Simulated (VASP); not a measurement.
Wanted: the native input for a VASP 6.6.1 run.

```yaml
Task: single point
Functional: PBE
Potentials_or_basis: VASP PAW PBE potentials, release 64 (Al, In_d, As)
Cutoff: 520 eV
k_mesh: 6 × 6 × 6
Occupations: gaussian, width 0.1 eV
Spin: no spin polarisation
Dipole_correction: no
Further_INCAR_settings: ALGO = Normal; EDIFF = 1e-06; NBANDS = 26
```

The structure of Al2InAs3 lies in POSCAR:

```
Al2InAs3
1.0
   -1.9629459000      1.9629459000      8.3280741300
    1.9629459000     -1.9629459000      8.3280741300
    1.9629459000      1.9629459000     -8.3280741300
Al In As
2 1 3
Direct
    0.8333333300      0.8333333300      0.0000000000
    0.1666666700      0.1666666700      0.0000000000
    0.5000000000      0.5000000000      0.0000000000
    0.4166666700      0.9166666700      0.5000000000
    0.0833333300      0.5833333300      0.5000000000
    0.7500000000      0.2500000000      0.5000000000
```

The input as run:

INCAR

```
SYSTEM = Al2InAs3
PREC = Accurate ; ENCUT = 520
EDIFF = 1E-6 ; ISMEAR = 0
SIGMA = 0.1 ; LREAL = .FALSE.
LASPH = .TRUE. ; NELM = 100
ALGO = Normal ; ISIF = 2
LWAVE = .FALSE. ; LCHARG = .FALSE.
GGA = PE ; NBANDS = 26
```

KPOINTS

```
regular mesh
0
G
  6 6 6
  0 0 0
```

Potentials or basis: VASP PAW PBE potentials, release 64 (Al, In_d, As).

Run with:

```sh
$ cat potpaw_PBE.64/Al/POTCAR potpaw_PBE.64/In_d/POTCAR potpaw_PBE.64/As/POTCAR > POTCAR
$ mpirun -np 1 vasp_std > vasp.out
```

Results of the run:

```yaml
Pressure: 16.5 GPa
Largest_force: 2.330 eV/Å
Band_gap_on_the_k_mesh: 1.19 eV (least direct gap 1.57 eV)
```

Caveat: the cell stands under pressure; spin-orbit coupling is left out, which moves the levels of the heavy elements; forces of over 1 eV/Å act on the atoms, so gaps and moduli don't describe the material at rest.

Run time: 5.7 min on 1 thread of AMD EPYC 9R45 96-Core Processor (Zen 5), with other jobs on the host, peak memory 0.65 GiB.
